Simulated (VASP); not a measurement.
# InAs (pbe) (R3m) in VASP: relaxation of the atoms with PBE

Aim: the relaxation of the atoms of InAs (pbe) with PBE.

All numbers are computed with VASP 6.6.1; they aren't measurements. Logs are shortened: lines on timing, memory, paths and dates and some standing lists are left out, and cuts for length are marked.

## (1) The cell of the first run

Symmetry: R3m, No. 160, trigonal system. Conventional cell: a = 4.418 Å, b = 4.418 Å, c = 10.651 Å, α = 90.00°, β = 90.00°, γ = 120.00°. In (site symmetry 3m) has 4 As at 2.66 to 2.70 Å within 3.5 Å. As (site symmetry 3m) has 4 In at 2.66 to 2.70 Å within 3.5 Å.

## (2) Relaxation of the atoms, PBE (strained cell)

INCAR

```
SYSTEM = InAs
PREC = Accurate ; ENCUT = 450
EDIFF = 1E-7 ; ISMEAR = 0
SIGMA = 0.1 ; LREAL = .False.
LASPH = .True. ; NELM = 120
ALGO = Normal ; ISIF = 2
LWAVE = .False. ; LCHARG = .False.
GGA = PE ; IBRION = 2
NSW = 60 ; EDIFFG = -0.002
GGA_COMPAT = .False. ; NELMIN = 4
```

KPOINTS

```
regular mesh
0
Gamma
  12 12 12
  0 0 0
```

POSCAR

```
InAs
1.0
   -0.0329947731      3.0911978082      3.0911978082
    3.0911978082     -0.0329947731      3.0911978082
    3.0911978082      3.0911978082     -0.0329947731
In As
1 1
Direct
    0.0000000000      0.0000000000      0.0000000000
    0.2500000000      0.2500000000      0.2500000000
```

Potentials or basis: VASP PAW PBE potentials, release 64 (In_d, As).

Run with:

```console
$ cat potpaw_PBE.64/In_d/POTCAR potpaw_PBE.64/As/POTCAR > POTCAR
$ mpirun -np 1 vasp_std > vasp.out
```

OUTCAR:

```text
SYSTEM = InAs
   PREC = Accurate
   ENCUT = 450
   EDIFF = 1E-7
   ISMEAR = 0
   LREAL = .False.
   LASPH = .True.
   NELM = 120
   ISIF = 2
   GGA = PE
   IBRION = 2
   NSW = 60
   EDIFFG = -0.002
   NELMIN = 4

 ion  position               nearest neighbor table
   1  0.000  0.000  0.000-   2 2.66   2 2.70   2 2.70   2 2.70
   2  0.250  0.250  0.250-   1 2.66   1 2.70   1 2.70   1 2.70

  LATTYP: Found a trigonal (rhomboedric) cell.
 ALAT       =     4.3717383767
 COS(alpha) =     0.4892983447

  Lattice vectors:

 A1 = (  -0.0329947731,   3.0911978082,   3.0911978082)
 A2 = (   3.0911978082,  -0.0329947731,   3.0911978082)
 A3 = (   3.0911978082,   3.0911978082,  -0.0329947731)

Analysis of symmetry for initial positions (statically):
=====================================================================
 Subroutine PRICEL returns:
 Original cell was already a primitive cell.

 Routine SETGRP: Setting up the symmetry group for a
 trigonal (rhombohedral) supercell.

 Subroutine GETGRP returns: Found  6 space group operations
 (whereof  6 operations were pure point group operations)
 out of a pool of 12 trial point group operations.

The static configuration has the point symmetry C_3v.

Analysis of symmetry for dynamics (positions and initial velocities):
=====================================================================
 Subroutine PRICEL returns:
 Original cell was already a primitive cell.

 Routine SETGRP: Setting up the symmetry group for a
 trigonal (rhombohedral) supercell.

 Subroutine GETGRP returns: Found  6 space group operations
 (whereof  6 operations were pure point group operations)
 out of a pool of 12 trial point group operations.

The dynamic configuration has the point symmetry C_3v.

 Subroutine INISYM returns: Found  6 space group operations
 (whereof  6 operations are pure point group operations),
 and found     1 'primitive' translations

----------------------------------------------------------------------------------------

                                     Primitive cell

  volume of cell :      60.0217

  direct lattice vectors                    reciprocal lattice vectors
    -0.032994773  3.091197808  3.091197808    -0.159182644  0.160900057  0.160900057
     3.091197808 -0.032994773  3.091197808     0.160900057 -0.159182644  0.160900057
     3.091197808  3.091197808 -0.032994773     0.160900057  0.160900057 -0.159182644

  length of vectors
     4.371738377  4.371738377  4.371738377     0.277699065  0.277699065  0.277699065

[... 103 lines left out ...]
  Thomas-Fermi vector in A             =   2.232126
   LORBIT       =      0    0 simple, 1 ext, 2 COOP (PROOUT), +10 PAW based schemes
   GGA     = PE    functional components
   LHFCALC =     F    Hartree Fock is set to
   AEXX    =    0.0000 exact exchange contribution
   IVDW    =     0    specifies the selected vdW correction
   LEPSILON=     F    determine dielectric tensor
   LRPA    =     F    only Hartree local field effects (RPA)
 conjugate gradient relaxation of ions
 non-spin polarized calculation
 Gauss-broadening in eV      SIGMA  =   0.10
  energy-cutoff  :      450.00
  volume of cell :       60.02
 maximum number of plane-waves:      1321
   NGX = 15   NGY = 15   NGZ = 15

--------------------------------------- Ionic step        1  -------------------------------------------

 number of electron      17.9999998 magnetization

 Free energy of the ion-electron system (eV)
  ---------------------------------------------------
  ext. energy  EPLUGINS =         0.00000000
  ---------------------------------------------------
  free energy    TOTEN  =        -7.71561870 eV

  energy without entropy =       -7.71546239  energy(sigma->0) =       -7.71554055

------------------------ aborting loop because EDIFF is reached ----------------------------------------

  FORCE on cell =-STRESS in cart. coord.  units (eV):
  Direction    XX          YY          ZZ          XY          YZ          ZX
  --------------------------------------------------------------------------------------
  -------------------------------------------------------------------------------------
  Total       -0.2133266     -0.2133266     -0.2133266      0.1961032      0.1961032      0.1961032
  in kB       -5.6943903     -5.6943903     -5.6943903      5.2346405      5.2346405      5.2346405
  external PRESSURE =      -5.6943903 kB  Pullay stress =       0.0000000 kB
[... 59 lines left out ...]
--------------------------------------- Ionic step        3  -------------------------------------------

 number of electron      17.9999998 magnetization

 Free energy of the ion-electron system (eV)
  ---------------------------------------------------
  ext. energy  EPLUGINS =         0.00000000
  ---------------------------------------------------
  free energy    TOTEN  =        -7.71664560 eV

  energy without entropy =       -7.71650387  energy(sigma->0) =       -7.71657474

 E-fermi :   3.7955     XC(G=0):  -8.7370

 val. band max:        3.7735124114   @ k =   0.0000   0.0000   0.0000
 cond. band min:       4.2981329339   @ k =   0.0833   0.0000   0.0000
 fundamental gap:      0.5246205225
 Fermi energy:         3.7954512028

 k-point     1 :       0.0000    0.0000    0.0000
  band No.  band energies     occupation
      1     -10.5348      2.00000
      2     -10.5337      2.00000
      3     -10.5337      2.00000
      4     -10.4390      2.00000
      5     -10.4390      2.00000
      6      -7.6493      2.00000
      7       3.0948      2.00000
      8       3.6827      1.88913
      9       3.6827      1.88913
     10       3.7735      1.24364
     11       7.5303      0.00000
     12       7.5303      0.00000
     13       7.6793      0.00000
[... 354 lines left out ...]
  band No.  band energies     occupation
      1     -10.6271      2.00000
      2     -10.5055      2.00000
      3     -10.5022      2.00000
      4     -10.4389      2.00000
      5     -10.4337      2.00000
      6      -6.3074      2.00000
      7      -1.5706      2.00000
      8       1.5582      2.00000
      9       2.6312      2.00000
     10       5.7848      0.00000
     11       8.0312      0.00000
     12       9.0278      0.00000
     13      10.3020      0.00000

 [... further k-points ...]

------------------------ aborting loop because EDIFF is reached ----------------------------------------

  FORCE on cell =-STRESS in cart. coord.  units (eV):
  Direction    XX          YY          ZZ          XY          YZ          ZX
  --------------------------------------------------------------------------------------
  -------------------------------------------------------------------------------------
  Total       -0.2217739     -0.2217739     -0.2217739      0.1288383      0.1288383      0.1288383
  in kB       -5.9198764     -5.9198764     -5.9198764      3.4391189      3.4391189      3.4391189
  external PRESSURE =      -5.9198764 kB  Pullay stress =       0.0000000 kB
[... 17 lines left out ...]
  FREE ENERGIE OF THE ION-ELECTRON SYSTEM (eV)
  ---------------------------------------------------
  free  energy   TOTEN  =        -7.7166456047 eV

  energy  without entropy=       -7.7165038719  energy(sigma->0) =       -7.71657474

 reached required accuracy - stopping structural energy minimisation
```

CONTCAR:

```text
InAs
   1.00000000000000
    -0.0329947731000000    3.0911978082000000    3.0911978082000000
     3.0911978082000000   -0.0329947731000000    3.0911978082000000
     3.0911978082000000    3.0911978082000000   -0.0329947731000000
  In              As
     1     1
Direct
     0.9991673717599087    0.9991673717599087    0.9991673717599087
     0.2508326282400914    0.2508326282400914    0.2508326282400914

  0.00000000E+00  0.00000000E+00  0.00000000E+00
  0.00000000E+00  0.00000000E+00  0.00000000E+00
```

Wall time 7.2 min (1 thread of AMD EPYC 7R13, shared host); peak memory 0.24 GiB.

Results:

```yaml
Free_energy: -7.7166 eV
Energy_gained_by_relaxing: 0.5 meV/atom
Ionic_steps: 3
Pressure_after_relaxing: -0.6 GPa
```

Step by step:
```tsv
step	energy change (eV)	largest force (eV/Å)	pressure (GPa)
1	0.0000	0.1181	-0.57
2	-0.0009	0.0409	-0.58
3	-0.0010	0.0009	-0.59
```

Final structure:
```cif
data_structure
_symmetry_space_group_name_H-M 'P 1'
_symmetry_Int_Tables_number 1
_cell_length_a 4.3717
_cell_length_b 4.3717
_cell_length_c 4.3717
_cell_angle_alpha 60.706
_cell_angle_beta 60.706
_cell_angle_gamma 60.706
_cell_volume 60.02
loop_
_atom_site_label
_atom_site_type_symbol
_atom_site_fract_x
_atom_site_fract_y
_atom_site_fract_z
_atom_site_occupancy
In1 In 0.99917 0.99917 0.99917 1
As1 As 0.25083 0.25083 0.25083 1
```

Caveat: the cell differs from its parent crystal (strained cell); spin-orbit coupling is left out, which moves the levels of the heavy elements.
